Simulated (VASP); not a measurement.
The system is KBr.

```
CELL_PARAMETERS angstrom
0.00000 3.68830 3.68830
3.75432 0.00000 3.68830
3.75432 3.68830 0.00000
ATOMIC_POSITIONS crystal
K 0.00000 0.00000 0.00000
Br 0.25000 0.25000 0.25000
```

This cell differs from its parent crystal: uniaxial x strain +1.8%.

Program: VASP 6.6.1. Alike in all runs: task single point; potentials or basis VASP PAW PBE potentials, release 64 (K_sv, Br); no spin polarisation; cell as given; cutoff (eV) 520.

Task: Order these runs on this cell by their band gap on the k mesh, lowest first.
A. level r2SCAN; k mesh 6 × 6 × 6; smearing gaussian 0.01 eV
B. level PBE; k mesh 6 × 6 × 6; smearing fermi-dirac 0.02 eV
C. level HSE06; k mesh 4 × 4 × 4; smearing gaussian 0.01 eV; grid for exact exchange (PRECFOCK) Normal; share of exact exchange 0.25; screening parameter 0.2079 1/Å

Result: B (4.24 eV), A (4.81 eV), C (5.35 eV).

Caveats: the structure was generated, so it needn't be the stable form of KBr.

A k mesh can miss the band edges.

Wall-clock times with 2 atoms in the input: PBE single point, 45 s; r2SCAN single point, 2.7 min; HSE06 single point, 17 min. They ran on one MPI rank of Intel Xeon Platinum 8259CL (Skylake/Cascade Lake). This isn't a like-for-like benchmark. The hosts were shared with other jobs, which can slow a run.
